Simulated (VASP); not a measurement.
# LaS3 (Fm-3m) in VASP: a series of runs

Runs on LaS3. Level: PBE. Tasks: single point.

Everything below comes from runs of VASP 6.6.1. Logs are shortened: lines on timing, memory, paths and dates and some standing lists are left out, and cuts for length are marked.

## (1) The cell of the first run

Symmetry: Fm-3m, No. 225, cubic system. The conventional cell has a = 7.290 Å, b = 7.290 Å, c = 7.290 Å, α = 90.00°, β = 90.00°, γ = 90.00°. La (site symmetry m-3m) has 14 S at 3.16 to 3.64 Å within 4.2 Å. S (site symmetry -43m) has 4 La at 3.16 Å and 10 S at 3.16 to 3.64 Å within 4.2 Å. S (site symmetry m-3m) has 8 S at 3.16 Å and 6 La at 3.64 Å within 4.2 Å.

The cell was generated, and may not be a known phase.

## (2) Single point, PBE

Input file INCAR:

```
SYSTEM = LaS3
PREC = Accurate
ENCUT = 500
EDIFF = 1E-6
ISMEAR = 0
SIGMA = 0.1
LREAL = .False.
LASPH = .True.
NELM = 200
ALGO = Normal
ISIF = 2
LWAVE = .False.
LCHARG = .False.
GGA = PE
NBANDS = 22
GGA_COMPAT = .False.
LMAXMIX = 6
```

Input file KPOINTS:

```
regular mesh
0
Gamma
  4 4 4
  0 0 0
```

Input file POSCAR:

```
LaS3
1.0
    0.0000000000      3.6449439800      3.6449439800
    3.6449439800      0.0000000000      3.6449439800
    3.6449439800      3.6449439800      0.0000000000
La S
1 3
Direct
    0.0000000000      0.0000000000      0.0000000000
    0.2500000000      0.2500000000      0.2500000000
    0.7500000000      0.7500000000      0.7500000000
    0.5000000000      0.5000000000      0.5000000000
```

Potentials or basis: VASP PAW PBE potentials, release 64 (La, S).

On the command line:

```console
cat potpaw_PBE.64/La/POTCAR potpaw_PBE.64/S/POTCAR > POTCAR
mpirun -np 1 vasp_std > vasp.out
```

OUTCAR:

```text
SYSTEM = LaS3
   PREC = Accurate
   ENCUT = 500
   EDIFF = 1E-6
   ISMEAR = 0
   LREAL = .False.
   LASPH = .True.
   NELM = 200
   ISIF = 2
   GGA = PE

 ion  position               nearest neighbor table
   1  0.000  0.000  0.000-   3 3.16   3 3.16   3 3.16   2 3.16   3 3.16   2 3.16   2 3.16   2 3.16

   2  0.250  0.250  0.250-   1 3.16   1 3.16   1 3.16   1 3.16
   3  0.750  0.750  0.750-   1 3.16   1 3.16   1 3.16   1 3.16
   4  0.500  0.500  0.500-

  LATTYP: Found a face centered cubic cell.
 ALAT       =     7.2898879600

  Lattice vectors:

 A1 = (   0.0000000000,   3.6449439800,   3.6449439800)
 A2 = (   3.6449439800,   0.0000000000,   3.6449439800)
 A3 = (   3.6449439800,   3.6449439800,   0.0000000000)

Analysis of symmetry for initial positions (statically):
=====================================================================
 Subroutine PRICEL returns:
 Original cell was already a primitive cell.

 Routine SETGRP: Setting up the symmetry group for a
 face centered cubic supercell.

 Subroutine GETGRP returns: Found 48 space group operations
 (whereof 48 operations were pure point group operations)
 out of a pool of 48 trial point group operations.

The static configuration has the point symmetry O_h .

Analysis of symmetry for dynamics (positions and initial velocities):
=====================================================================
 Subroutine PRICEL returns:
 Original cell was already a primitive cell.

 Routine SETGRP: Setting up the symmetry group for a
 face centered cubic supercell.

 Subroutine GETGRP returns: Found 48 space group operations
 (whereof 48 operations were pure point group operations)
 out of a pool of 48 trial point group operations.

The dynamic configuration has the point symmetry O_h .

 Subroutine INISYM returns: Found 48 space group operations
 (whereof 48 operations are pure point group operations),
 and found     1 'primitive' translations

----------------------------------------------------------------------------------------

                                     Primitive cell

  volume of cell :      96.8507

  direct lattice vectors                    reciprocal lattice vectors
     0.000000000  3.644943980  3.644943980    -0.137176320  0.137176320  0.137176320
     3.644943980  0.000000000  3.644943980     0.137176320 -0.137176320  0.137176320
     3.644943980  3.644943980  0.000000000     0.137176320  0.137176320 -0.137176320

  length of vectors
     5.154729211  5.154729211  5.154729211     0.237596355  0.237596355  0.237596355

  position of ions in fractional coordinates (direct lattice)
     0.000000000  0.000000000  0.000000000
     0.250000000  0.250000000  0.250000000
     0.750000000  0.750000000  0.750000000
     0.500000000  0.500000000  0.500000000

  ion indices of the primitive-cell ions
   primitive index   ion index
                 1           1
                 2           2
                 3           3
                 4           4

----------------------------------------------------------------------------------------

 KPOINTS: regular mesh

Automatic generation of k-mesh.
 Grid dimensions read from file:
 generate k-points for:    4    4    4

 Generating k-lattice:

  Cartesian coordinates                     Fractional coordinates (reciprocal lattice)
    -0.034294080  0.034294080  0.034294080     0.250000000  0.000000000  0.000000000
     0.034294080 -0.034294080  0.034294080     0.000000000  0.250000000  0.000000000
     0.034294080  0.034294080 -0.034294080     0.000000000  0.000000000  0.250000000

  Length of vectors
     0.059399089  0.059399089  0.059399089

  Shift w.r.t. Gamma in fractional coordinates (k-lattice)
     0.000000000  0.000000000  0.000000000

 Subroutine IBZKPT returns following result:
 ===========================================

 Found      8 irreducible k-points:

 Following reciprocal coordinates:
            Coordinates               Weight
  0.000000  0.000000  0.000000      1.000000
  0.250000  0.000000  0.000000      8.000000
  0.500000  0.000000  0.000000      4.000000
  0.250000  0.250000  0.000000      6.000000
  0.500000  0.250000  0.000000     24.000000
 -0.250000  0.250000  0.000000     12.000000
  0.500000  0.500000  0.000000      3.000000
 -0.250000  0.500000  0.250000      6.000000
   k-points           NKPTS =      8   k-points in BZ     NKDIM =      8   number of bands    NBANDS=     22
   number of dos      NEDOS =    301   number of ions     NIONS =      4
   total plane-waves  NPLWV =  64000
   dimension x,y,z NGX =    40 NGY =   40 NGZ =   40
   dimension x,y,z NGXF=    80 NGYF=   80 NGZF=   80
   ions per type =               1   3
   NGX,Y,Z   is equivalent  to a cutoff of  12.90, 12.90, 12.90 a.u.
   NGXF,Y,Z  is equivalent  to a cutoff of  25.80, 25.80, 25.80 a.u.
 SYSTEM =  LaS3
   PREC   = accura    normal or accurate (medium, high low for compatibility)
   ISTART =      0    job   : 0-new  1-cont  2-samecut
   ICHARG =      2    charge: 1-file 2-atom 10-const
   ISPIN  =      1    spin polarized calculation?
   LNONCOLLINEAR =      F non collinear calculations
   LSORBIT =      F    spin-orbit coupling
   LASPH  =      T    aspherical Exc in radial PAW
   ENCUT  =  500.0 eV  36.75 Ry    6.06 a.u.   9.40  9.40  9.40*2*pi/ulx,y,z
   NELM   =    200;   NELMIN=  2; NELMDL= -5     # of ELM steps
   EDIFF  = 0.1E-05   stopping-criterion for ELM
   LREAL  =      F    real-space projection
   EDIFFG = 0.1E-04   stopping-criterion for IOM
   NSW    =      0    number of steps for IOM
   IBRION =     -1    ionic relax: 0-MD 1-quasi-New 2-CG
   NFREE  =      0    steps in history (QN), initial steepest desc. (CG)
   ISIF   =      2    stress and relaxation
   ISYM   =      2    0-nonsym 1-usesym 2-fastsym
   POTIM  = 0.5000    time-step for ionic-motion
   TEBEG  =    0.0;   TEEND  =   0.0 temperature during run
   PSTRESS=    0.0 pullay stress
   NELECT =      29.0000    total number of electrons
   NUPDOWN=      -1.0000    fix difference up-down
   EMIN   =  10.00;   EMAX   =-10.00  energy-range for DOS
   EFERMI =   0.00;   METHOD = LEGACY
   ISMEAR =     0;   SIGMA  =   0.10  broadening in eV -4-tet -1-fermi 0-gaus
   EFERMI_NEDOS =   21; number of points for ismear=-14 and -15
   IALGO  =     38    algorithm
   IMIX   =      4    mixing-type and parameters
     AMIX     =   0.40;   BMIX     =  1.00
     AMIX_MAG =   1.60;   BMIX_MAG =  1.00
  volume/ion in A,a.u.               =      24.21       163.40
  Fermi-wavevector in a.u.,A,eV,Ry     =   1.095233  2.069691 16.320678  1.199536
  Thomas-Fermi vector in A             =   2.231553
   LORBIT       =      0    0 simple, 1 ext, 2 COOP (PROOUT), +10 PAW based schemes
   GGA     = PE    functional components
   LHFCALC =     F    Hartree Fock is set to
   AEXX    =    0.0000 exact exchange contribution
   IVDW    =     0    specifies the selected vdW correction
   LEPSILON=     F    determine dielectric tensor
   LRPA    =     F    only Hartree local field effects (RPA)
 non-spin polarized calculation
 Gauss-broadening in eV      SIGMA  =   0.10
  energy-cutoff  :      500.00
  volume of cell :       96.85
 maximum number of plane-waves:      2477
 NGX is ok and might be reduce to    40

 number of electron      28.9999997 magnetization

 Free energy of the ion-electron system (eV)
  ---------------------------------------------------
  ext. energy  EPLUGINS =         0.00000000
  ---------------------------------------------------
  free energy    TOTEN  =       -19.49334372 eV

  energy without entropy =      -19.43662009  energy(sigma->0) =      -19.46498191

 E-fermi :   5.2331     XC(G=0):  -9.7391

 val. band max:        5.2206326395   @ k =  -0.2500   0.5000   0.2500
 cond. band min:       5.3221928377   @ k =   0.2500   0.0000   0.0000
 fundamental gap:      0.1015601982
 Fermi energy:         5.2330680236

 k-point     1 :       0.0000    0.0000    0.0000
  band No.  band energies     occupation
      1     -27.1120      2.00000
      2     -10.7151      2.00000
      3     -10.7151      2.00000
      4     -10.7151      2.00000
      5      -7.7059      2.00000
      6      -5.6220      2.00000
[... 14 lines left out ...]
     21       7.6900      0.00000
     22       7.7720      0.00000

 k-point     2 :       0.2500    0.0000    0.0000
  band No.  band energies     occupation
      1     -27.1098      2.00000
      2     -10.8374      2.00000
      3     -10.7228      2.00000
      4     -10.7228      2.00000
      5      -7.3010      2.00000
      6      -5.8253      2.00000
[... 14 lines left out ...]
     21       7.7466      0.00000
     22       7.7920      0.00000

 k-point     3 :       0.5000    0.0000    0.0000
  band No.  band energies     occupation
      1     -27.1076      2.00000
      2     -10.9423      2.00000
      3     -10.7306      2.00000
      4     -10.7306      2.00000
      5      -6.6926      2.00000
      6      -6.3068      2.00000
[... 14 lines left out ...]
     21       7.7759      0.00000
     22       7.7793      0.00000

 k-point     4 :       0.2500    0.2500    0.0000
  band No.  band energies     occupation
      1     -27.1091      2.00000
      2     -10.8469      2.00000
      3     -10.7362      2.00000
      4     -10.7362      2.00000
      5      -7.1840      2.00000
      6      -5.8564      2.00000
[... 14 lines left out ...]
     21       7.7847      0.00000
     22       7.8201      0.00000

 k-point     5 :       0.5000    0.2500    0.0000
  band No.  band energies     occupation
      1     -27.1069      2.00000
      2     -10.9028      2.00000
      3     -10.7868      2.00000
      4     -10.7440      2.00000
      5      -6.6664      2.00000
      6      -6.0914      2.00000
[... 14 lines left out ...]
     21       7.7227      0.00000
     22       7.7903      0.00000

 k-point     6 :      -0.2500    0.2500    0.0000
  band No.  band energies     occupation
      1     -27.1076      2.00000
      2     -10.8769      2.00000
      3     -10.7941      2.00000
      4     -10.7307      2.00000
      5      -6.8515      2.00000
      6      -5.9454      2.00000
[... 14 lines left out ...]
     21       7.7407      0.00000
     22       7.7904      0.00000

 k-point     7 :       0.5000    0.5000    0.0000
  band No.  band energies     occupation
      1     -27.1062      2.00000
      2     -10.9411      2.00000
      3     -10.7573      2.00000
      4     -10.7573      2.00000
      5      -6.5170      2.00000
      6      -6.0641      2.00000
[... 14 lines left out ...]
     21       7.8455      0.00000
     22       7.8479      0.00000

 k-point     8 :      -0.2500    0.5000    0.2500
  band No.  band energies     occupation
      1     -27.1062      2.00000
      2     -10.8512      2.00000
      3     -10.8512      2.00000
      4     -10.7653      2.00000
      5      -6.4752      2.00000
      6      -6.0250      2.00000
[... 14 lines left out ...]
     21       7.7643      0.00000
     22       7.7644      0.00000

------------------------ aborting loop because EDIFF is reached ----------------------------------------

  FORCE on cell =-STRESS in cart. coord.  units (eV):
  Direction    XX          YY          ZZ          XY          YZ          ZX
  --------------------------------------------------------------------------------------
  -------------------------------------------------------------------------------------
  Total       -4.3959142     -4.3959142     -4.3959142      0.0000000      0.0000000     -0.0000000
  in kB      -72.7205603    -72.7205603    -72.7205603      0.0000000      0.0000000     -0.0000000
  external PRESSURE =     -72.7205603 kB  Pullay stress =       0.0000000 kB

 VOLUME and BASIS-vectors are now :
 -----------------------------------------------------------------------------
  energy-cutoff  :      500.00
  volume of cell :       96.85
      direct lattice vectors                 reciprocal lattice vectors
     0.000000000  3.644943980  3.644943980    -0.137176320  0.137176320  0.137176320
     3.644943980  0.000000000  3.644943980     0.137176320 -0.137176320  0.137176320
     3.644943980  3.644943980  0.000000000     0.137176320  0.137176320 -0.137176320

 POSITION                                       TOTAL-FORCE (eV/Angst)
 -----------------------------------------------------------------------------------
      0.00000      0.00000      0.00000        -0.000000     -0.000000     -0.000000
      1.82247      1.82247      1.82247         0.000000      0.000000      0.000000
      5.46742      5.46742      5.46742        -0.000000      0.000000     -0.000000
      3.64494      3.64494      3.64494        -0.000000     -0.000000     -0.000000
 -----------------------------------------------------------------------------------
    total drift:                               -0.000000      0.000000      0.000000

  FREE ENERGIE OF THE ION-ELECTRON SYSTEM (eV)
  ---------------------------------------------------
  free  energy   TOTEN  =       -19.4933437192 eV

  energy  without entropy=      -19.4366200948  energy(sigma->0) =      -19.46498191
```

It took 34 s on 1 thread of Intel Xeon 8481C, shared host; peak memory 0.24 GiB.

What came out:

```
Free energy            : -19.4933 eV
Pressure               : -7.3 GPa
Band gap on the k mesh : zero (an odd number of electrons rules out a gap without spin polarisation)
```

Levels at points of the mesh, in eV from the Fermi level:
```
           k point  band 12  band 13  band 14  band 15  band 16  band 17
(0.00, 0.00, 0.00)    -2.43    -2.43     0.32     0.32     0.32     2.12
(0.50, 0.00, 0.00)    -1.57    -1.19    -0.34    -0.34     0.30     2.37
(0.50, 0.50, 0.00)    -0.99    -0.99    -0.38     0.38     0.38     2.28
```

Caveat: the k points lie up to 0.37 Å⁻¹ apart, too coarse for converged energies and pressures of a metal; an empty level that is flat over the whole mesh can mark a ghost state of the potentials, or a narrow d or f band; spin-orbit coupling is left out, which moves the levels of the heavy elements; an odd number of electrons without spin polarisation forces a metal; a magnetic or distorted state may lie lower.

## (3) Single point, PBE

This run uses another cell than the first one, of 21.07 Å³/atom.

Input file INCAR:

```
SYSTEM = LaS3
PREC = Accurate
ENCUT = 500
EDIFF = 1E-6
ISMEAR = 0
SIGMA = 0.1
LREAL = .FALSE.
LASPH = .TRUE.
NELM = 200
ALGO = Normal
ISIF = 2
LWAVE = .FALSE.
LCHARG = .FALSE.
GGA = PE
NBANDS = 22
GGA_COMPAT = .FALSE.
LMAXMIX = 6
```

Input file KPOINTS:

```
Automatic mesh
0
G
  12 12 12
  0 0 0
```

Input file POSCAR:

```
LaS3
1.0
    0.0000000000      3.4798159450      3.4798159450
    3.4798159450      0.0000000000      3.4798159450
    3.4798159450      3.4798159450      0.0000000000
La S
1 3
Direct
    0.0000000000      0.0000000000      0.0000000000
    0.2500000000      0.2500000000      0.2500000000
    0.7500000000      0.7500000000      0.7500000000
    0.5000000000      0.5000000000      0.5000000000
```

Potentials or basis: VASP PAW PBE potentials, release 64 (La, S).

On the command line:

```console
cat potpaw_PBE.64/La/POTCAR potpaw_PBE.64/S/POTCAR > POTCAR
mpirun -np 1 vasp_std > vasp.out
```

It took 3.1 min on 1 thread of Intel Xeon 8481C, shared host; peak memory 0.29 GiB.

It converged, with:

| Property | Result |
| --- | --- |
| Free energy | -19.8106 eV |
| Pressure | -0.1 GPa |
| Band gap on the k mesh | zero (an odd number of electrons rules out a gap without spin polarisation) |

Levels at points of the mesh, in eV from the Fermi level:
| k point | band 12 | band 13 | band 14 | band 15 | band 16 | band 17 |
| --- | --- | --- | --- | --- | --- | --- |
| (0.00, 0.00, 0.00) | -3.02 | -3.02 | 0.45 | 0.45 | 0.45 | 1.80 |
| (0.50, 0.00, 0.00) | -1.91 | -1.32 | -0.54 | -0.54 | 0.39 | 2.82 |
| (0.50, 0.50, 0.00) | -1.27 | -1.27 | -0.52 | 0.42 | 0.42 | 2.64 |

Caveat: spin-orbit coupling is left out, which moves the levels of the heavy elements; an odd number of electrons without spin polarisation forces a metal; a magnetic or distorted state may lie lower.

The gap in the log of VASP goes by the Fermi energy; the results here count the filled bands.